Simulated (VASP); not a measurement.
A run of VASP 6.6.1 is set up as follows.

The input INCAR:

```
SYSTEM = Hf
ALGO = Normal
EDIFF = 1E-6
ENCUT = 500
GGA = PS
GGA_COMPAT = .FALSE.
ISIF = 2
ISMEAR = -1
LASPH = .TRUE.
LCHARG = .TRUE.
LELF = .TRUE.
LREAL = .FALSE.
LVHAR = .TRUE.
LWAVE = .FALSE.
NBANDS = 11
NELM = 120
PREC = Accurate
SIGMA = 0.15
```

File KPOINTS:

```
k-points
0
G
  7 7 7
  0 0 0
```

File POSCAR:

```
Hf
1.0
    3.2270000000      0.0000000000      0.0000000000
    0.0000000000      3.2270000000      0.0000000000
    0.0000000000      0.0000000000      3.2270000000
Hf
1
Direct
    0.0000000000      0.0000000000      0.0000000000
```

Potentials or basis: VASP PAW PBE potentials, release 64 (Hf_pv).

The run is started by

```bash
$ cat potpaw_PBE.64/Hf_pv/POTCAR > POTCAR
$ mpirun -np 1 vasp_std > vasp.out
```

(1) What does it give for the pressure?

(2) What does it give for the band gap on the k mesh?

Results:

(1) -14.8 GPa.

(2) zero (band 5 reaches 2.66 eV, above the bottom of band 6 at 1.10 eV).

Caveat: the PAW data sets were made with another functional, which shifts forces and pressure a little; spin-orbit coupling is left out, which moves the levels of the heavy elements.

Run time: the PBEsol single point behind this took 12 s (wall time) on one MPI rank of Intel Xeon 8259CL. The host was shared with other jobs, which can slow a run.
